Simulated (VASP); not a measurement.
Set up this calculation in VASP 6.6.1, as the native input.

* Task: single point
* Functional: PBE
* Potentials or basis: VASP PAW PBE potentials, release 64 (Si, O)
* Cutoff: 600 eV
* k mesh: 4 × 4 × 6
* Occupations: gaussian, width 0.01 eV
* Spin: no spin polarisation
* Dipole correction: no
* Further INCAR settings: ALGO = Normal; EDIFF = 1e-06; NBANDS = 25

The structure of SiO2 lies in POSCAR:

```
SiO2
1.0
    4.2300000000      0.0000000000      0.0000000000
    0.0000000000      4.2300000000      0.0000000000
    0.0000000000      0.0000000000      2.6900000000
Si O
2 4
Direct
    0.0000000000      0.0000000000     -0.0046019571
    0.5000000000      0.5000000000      0.5046019571
    0.3070000000      0.3070000000     -0.0092936803
    0.6930000000      0.6930000000     -0.0092936803
    0.8070000000      0.1930000000      0.5092936803
    0.1930000000      0.8070000000      0.5092936803
```

These files were run (other wordings do the same):

INCAR

```
SYSTEM = SiO2
  ALGO = Normal
  EDIFF = 1E-6
  ENCUT = 600
  GGA = PE
  GGA_COMPAT = .False.
  ISIF = 2
  ISMEAR = 0
  LASPH = .True.
  LCHARG = .False.
  LREAL = .False.
  LWAVE = .False.
  NBANDS = 25
  NELM = 120
  PREC = Accurate
  SIGMA = 0.01
```

KPOINTS

```
k-points
0
Gamma
  4 4 6
  0 0 0
```

Potentials or basis: VASP PAW PBE potentials, release 64 (Si, O).

Command:

```sh
$ cat potpaw_PBE.64/Si/POTCAR potpaw_PBE.64/O/POTCAR > POTCAR
$ mpirun -np 1 vasp_std > vasp.out
```

It gave:

```yaml
Pressure: 1.1 GPa
Largest_force: 0.789 eV/Å
Band_gap_on_the_k_mesh: 5.06 eV
```

It took 57 s on 1 thread of Intel(R) Xeon(R) Processor (Emerald Rapids), on a shared host, peak memory 0.18 GiB.
